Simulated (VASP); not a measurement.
# AlN in VASP: single point with PBE+D3(BJ)

Aim: the single point of AlN with PBE+D3(BJ).

Program: VASP 6.6.1. These are calculated values, not measurements. Logs are shortened: lines on timing, memory, paths and dates and some standing lists are left out, and cuts for length are marked.

## Step 1: The cell of the first run

The cell holds a slab with vacuum, 4 atoms: a = 3.121 Å, b = 3.121 Å, c = 17.500 Å, α = 90.00°, β = 90.00°, γ = 120.00°.

## Step 2: Single point, PBE+D3(BJ)

Input file INCAR:

```
PREC = Accurate
ENCUT = 520
EDIFF = 1E-6
ISMEAR = 0
SIGMA = 0.05
LREAL = F
LASPH = T
NELM = 120
ALGO = Normal
ISIF = 2
LWAVE = F
LCHARG = T
LDIPOL = T
IDIPOL = 3
DIPOL = 0.5 0.5 0.381
GGA = PE
IVDW = 12
LELF = T
LVHAR = T
LVACPOTAV = T
NBANDS = 16
GGA_COMPAT = F
NELMDL = -8
```

Input file KPOINTS:

```
Automatic mesh
0
Gamma
  9 9 1
```

Input file POSCAR:

```
AlN
1.0
    3.1210850460      0.0000000000      0.0000000000
   -1.5605425230      2.7029389372      0.0000000000
    0.0000000000      0.0000000000     17.5000000000
Al N
2 2
Direct
    0.3333333333      0.6666666667      0.2571428571
    0.3333333333      0.6666666667      0.5057142857
    0.6666666667      0.3333333333      0.2571428571
    0.6666666667      0.3333333333      0.5057142857
```

Potentials or basis: VASP PAW PBE potentials, release 64 (Al, N).

Launch:

```console
$ cat potpaw_PBE.64/Al/POTCAR potpaw_PBE.64/N/POTCAR > POTCAR
$ mpirun -np 1 vasp_std > vasp.out
```

OUTCAR:

```text
PREC = Accurate
   ENCUT = 520
   EDIFF = 1E-6
   ISMEAR = 0
   LREAL = F
   LASPH = T
   NELM = 120
   ISIF = 2
   GGA = PE
   IVDW = 12
   NELMDL = -8
 IVDW          = 12

 ion  position               nearest neighbor table
   1  0.333  0.667  0.257-   3 1.80   3 1.80   3 1.80
   2  0.333  0.667  0.506-   4 1.80   4 1.80   4 1.80
   3  0.667  0.333  0.257-   1 1.80   1 1.80   1 1.80
   4  0.667  0.333  0.506-   2 1.80   2 1.80   2 1.80

  LATTYP: Found a hexagonal cell.
 ALAT       =     3.1210850460
 C/A-ratio  =     5.6070243976

  Lattice vectors:

 A1 = (   3.1210850460,   0.0000000000,   0.0000000000)
 A2 = (  -1.5605425230,   2.7029389372,   0.0000000000)
 A3 = (   0.0000000000,   0.0000000000,  17.5000000000)

Analysis of symmetry for initial positions (statically):
=====================================================================
 Subroutine PRICEL returns:
 Original cell was already a primitive cell.

 Routine SETGRP: Setting up the symmetry group for a
 hexagonal supercell.

 Subroutine GETGRP returns: Found 12 space group operations
 (whereof  6 operations were pure point group operations)
 out of a pool of 24 trial point group operations.

The static configuration has the point symmetry C_3v.
 The point group associated with its full space group is D_3h.

Analysis of symmetry for dynamics (positions and initial velocities):
=====================================================================
 Subroutine PRICEL returns:
 Original cell was already a primitive cell.

 Routine SETGRP: Setting up the symmetry group for a
 hexagonal supercell.

 Subroutine GETGRP returns: Found 12 space group operations
 (whereof  6 operations were pure point group operations)
 out of a pool of 24 trial point group operations.

The dynamic configuration has the point symmetry C_3v.
 The point group associated with its full space group is D_3h.

 Subroutine INISYM returns: Found 12 space group operations
 (whereof  6 operations are pure point group operations),
 and found     1 'primitive' translations

----------------------------------------------------------------------------------------

                                     Primitive cell

  volume of cell :     147.6318

  direct lattice vectors                    reciprocal lattice vectors
     3.121085046  0.000000000  0.000000000     0.320401394  0.184983831  0.000000000
    -1.560542523  2.702938937  0.000000000     0.000000000  0.369967662  0.000000000
     0.000000000  0.000000000 17.500000000     0.000000000  0.000000000  0.057142857

  length of vectors
     3.121085046  3.121085046 17.500000000     0.369967662  0.369967662  0.057142857

  position of ions in fractional coordinates (direct lattice)
     0.333333333  0.666666667  0.257142857
     0.333333333  0.666666667  0.505714286
     0.666666667  0.333333333  0.257142857
     0.666666667  0.333333333  0.505714286

  ion indices of the primitive-cell ions
   primitive index   ion index
                 1           1
                 2           2
                 3           3
                 4           4

----------------------------------------------------------------------------------------

 KPOINTS: Automatic mesh

Automatic generation of k-mesh.
 Grid dimensions read from file:
 generate k-points for:    9    9    1

 Generating k-lattice:

  Cartesian coordinates                     Fractional coordinates (reciprocal lattice)
     0.035600155  0.020553759  0.000000000     0.111111111 -0.000000000  0.000000000
     0.000000000  0.041107518  0.000000000     0.000000000  0.111111111  0.000000000
     0.000000000  0.000000000  0.057142857     0.000000000  0.000000000  1.000000000

  Length of vectors
     0.041107518  0.041107518  0.057142857

  Shift w.r.t. Gamma in fractional coordinates (k-lattice)
     0.000000000  0.000000000  0.000000000

 Subroutine IBZKPT returns following result:
 ===========================================

 Found     12 irreducible k-points:

 Following reciprocal coordinates:
            Coordinates               Weight
  0.000000  0.000000  0.000000      1.000000
  0.111111 -0.000000  0.000000      6.000000
  0.222222 -0.000000  0.000000      6.000000
  0.333333  0.000000  0.000000      6.000000
  0.444444 -0.000000  0.000000      6.000000
  0.111111  0.111111  0.000000      6.000000
  0.222222  0.111111  0.000000     12.000000
  0.333333  0.111111  0.000000     12.000000
  0.444444  0.111111  0.000000      6.000000
  0.222222  0.222222  0.000000      6.000000
  0.333333  0.222222  0.000000     12.000000
  0.333333  0.333333  0.000000      2.000000
   k-points           NKPTS =     12   k-points in BZ     NKDIM =     12   number of bands    NBANDS=     16
   number of dos      NEDOS =    301   number of ions     NIONS =      4
   total plane-waves  NPLWV =  80640
   dimension x,y,z NGX =    24 NGY =   24 NGZ =  140
   dimension x,y,z NGXF=    48 NGYF=   48 NGZF=  280
   ions per type =               2   2
   NGX,Y,Z   is equivalent  to a cutoff of  12.78, 12.78, 13.30 a.u.
   NGXF,Y,Z  is equivalent  to a cutoff of  25.57, 25.57, 26.60 a.u.
 SYSTEM =  unknown system
   PREC   = accura    normal or accurate (medium, high low for compatibility)
   ISTART =      0    job   : 0-new  1-cont  2-samecut
   ICHARG =      2    charge: 1-file 2-atom 10-const
   ISPIN  =      1    spin polarized calculation?
   LNONCOLLINEAR =      F non collinear calculations
   LSORBIT =      F    spin-orbit coupling
   LASPH  =      T    aspherical Exc in radial PAW
   ENCUT  =  520.0 eV  38.22 Ry    6.18 a.u.   5.80  5.80 32.54*2*pi/ulx,y,z
   NELM   =    120;   NELMIN=  2; NELMDL= -8     # of ELM steps
   EDIFF  = 0.1E-05   stopping-criterion for ELM
   LREAL  =      F    real-space projection
   EDIFFG = 0.1E-04   stopping-criterion for IOM
   NSW    =      0    number of steps for IOM
   IBRION =     -1    ionic relax: 0-MD 1-quasi-New 2-CG
   NFREE  =      0    steps in history (QN), initial steepest desc. (CG)
   ISIF   =      2    stress and relaxation
   ISYM   =      2    0-nonsym 1-usesym 2-fastsym
   POTIM  = 0.5000    time-step for ionic-motion
   TEBEG  =    0.0;   TEEND  =   0.0 temperature during run
   PSTRESS=    0.0 pullay stress
   NELECT =      16.0000    total number of electrons
   NUPDOWN=      -1.0000    fix difference up-down
   EMIN   =  10.00;   EMAX   =-10.00  energy-range for DOS
   EFERMI =   0.00;   METHOD = LEGACY
   ISMEAR =     0;   SIGMA  =   0.05  broadening in eV -4-tet -1-fermi 0-gaus
   EFERMI_NEDOS =   21; number of points for ismear=-14 and -15
   IALGO  =     38    algorithm
   IMIX   =      4    mixing-type and parameters
     AMIX     =   0.40;   BMIX     =  1.00
     AMIX_MAG =   1.60;   BMIX_MAG =  1.00
  volume/ion in A,a.u.               =      36.91       249.07
  Fermi-wavevector in a.u.,A,eV,Ry     =   0.780527  1.474983  8.288984  0.609223
  Thomas-Fermi vector in A             =   1.883857
   LORBIT       =      0    0 simple, 1 ext, 2 COOP (PROOUT), +10 PAW based schemes
   GGA     = PE    functional components
   LHFCALC =     F    Hartree Fock is set to
   AEXX    =    0.0000 exact exchange contribution
   IVDW    =    12    specifies the selected vdW correction
   LEPSILON=     F    determine dielectric tensor
   LRPA    =     F    only Hartree local field effects (RPA)
 non-spin polarized calculation
 Gauss-broadening in eV      SIGMA  =   0.05
  energy-cutoff  :      520.00
  volume of cell :      147.63
 maximum number of plane-waves:      4006
 NGX is ok and might be reduce to    24
   NGX = 11   NGY = 11   NGZ = 65

 dipolmoment           0.000000      0.000000      0.000166 electrons x Angstroem

 number of electron      15.9999998 magnetization

 dipolmoment           0.000000      0.000000     -0.000005 electrons x Angstroem

 Free energy of the ion-electron system (eV)
  ---------------------------------------------------
  ext. energy  EPLUGINS =         0.00000000
  ---------------------------------------------------
  free energy    TOTEN  =       -27.73368027 eV

  energy without entropy =      -27.73368027  energy(sigma->0) =      -27.73368027

 E-fermi :  -1.7550     XC(G=0):  -4.3445

 val. band max:       -2.0082396151   @ k =   0.3333   0.3333   0.0000
 cond. band min:       0.4295475439   @ k =   0.0000   0.0000   0.0000
 fundamental gap:      2.4377871590
 Fermi energy:        -1.7550111193

 k-point     1 :       0.0000    0.0000    0.0000
  band No.  band energies     occupation
      1     -15.8098      2.00000
      2     -15.7826      2.00000
      3      -4.6322      2.00000
      4      -4.1118      2.00000
      5      -2.8109      2.00000
      6      -2.8109      2.00000
[... 8 lines left out ...]
     15       6.1035      0.00000
     16       8.1483      0.00000

 k-point     2 :       0.1111   -0.0000    0.0000
  band No.  band energies     occupation
      1     -15.6773      2.00000
      2     -15.6510      2.00000
      3      -4.4576      2.00000
      4      -3.9558      2.00000
      5      -3.4663      2.00000
      6      -3.4277      2.00000
[... 8 lines left out ...]
     15       6.2033      0.00000
     16       8.2334      0.00000

 k-point     3 :       0.2222   -0.0000    0.0000
  band No.  band energies     occupation
      1     -15.3131      2.00000
      2     -15.2899      2.00000
      3      -4.7880      2.00000
      4      -4.7324      2.00000
      5      -3.9447      2.00000
      6      -3.4955      2.00000
[... 8 lines left out ...]
     15       6.5919      0.00000
     16       7.5404      0.00000
[... 134 lines left out ...]
 k-point    11 :       0.3333    0.2222    0.0000
  band No.  band energies     occupation
      1     -14.3153      2.00000
      2     -14.3023      2.00000
      3      -6.4153      2.00000
      4      -6.3596      2.00000
      5      -4.8849      2.00000
      6      -4.8501      2.00000
[... 8 lines left out ...]
     15       7.0405      0.00000
     16       7.9653      0.00000

 k-point    12 :       0.3333    0.3333    0.0000
  band No.  band energies     occupation
      1     -14.2146      2.00000
      2     -14.2028      2.00000
      3      -5.9645      2.00000
      4      -5.9072      2.00000
      5      -5.7300      2.00000
      6      -5.6920      2.00000
[... 8 lines left out ...]
     15       6.9298      0.00000
     16       7.8845      0.00000

------------------------ aborting loop because EDIFF is reached ----------------------------------------

 Edisp (eV)   -0.46628

 E8    (eV) :    -0.1852

  FORCE on cell =-STRESS in cart. coord.  units (eV):
  Direction    XX          YY          ZZ          XY          YZ          ZX
  --------------------------------------------------------------------------------------
  -------------------------------------------------------------------------------------
  Total      -0.14641    -0.14641    -0.23613    -0.00000     0.00000    -0.00000
  in kB      -1.58896    -1.58896    -2.56264    -0.00000     0.00000    -0.00000
  external pressure =       -1.91 kB  Pullay stress =        0.00 kB

 VOLUME and BASIS-vectors are now :
 -----------------------------------------------------------------------------
  energy-cutoff  :      520.00
  volume of cell :      147.63
      direct lattice vectors                 reciprocal lattice vectors
     3.121085046  0.000000000  0.000000000     0.320401394  0.184983831  0.000000000
    -1.560542523  2.702938937  0.000000000     0.000000000  0.369967662  0.000000000
     0.000000000  0.000000000 17.500000000     0.000000000  0.000000000  0.057142857

 POSITION                                       TOTAL-FORCE (eV/Angst)
 -----------------------------------------------------------------------------------
     -0.00000      1.80196      4.50000        -0.000000      0.000000      0.052956
     -0.00000      1.80196      8.85000        -0.000000      0.000000     -0.052956
      1.56054      0.90098      4.50000         0.000000      0.000000     -0.005907
      1.56054      0.90098      8.85000         0.000000      0.000000      0.005907
 -----------------------------------------------------------------------------------
    total drift:                               -0.000002      0.000001     -0.000101

  FREE ENERGIE OF THE ION-ELECTRON SYSTEM (eV)
  ---------------------------------------------------
  free  energy   TOTEN  =       -28.1999559019 eV

  energy  without entropy=      -28.1999559019  energy(sigma->0) =      -28.19995590

 vacuum level on the upper side and lower side of the slab         3.225         3.225
```

Run time: 31 s. Hardware: 1 thread of Intel Xeon 8481C, shared host; peak memory 0.27 GiB.

What came out:

- Free energy: -28.2000 eV
- Largest force: 0.053 eV/Å
- Band gap on the k mesh: 2.44 eV (least direct gap 3.23 eV)
- Dispersion energy per atom: -0.117 eV

Forces on the atoms (eV/Å):
```
Al   0.000  0.000  0.053
Al   0.000  0.000 -0.053
N    0.000  0.000 -0.006
N    0.000  0.000  0.006
```

Levels at points of the mesh, in eV from the valence-band top:
```csv
k point,band 6,band 7,band 8,band 9,band 10,band 11
"(0.00, 0.00, 0.00)",-0.80,-0.80,-0.80,2.44,3.56,4.87
```
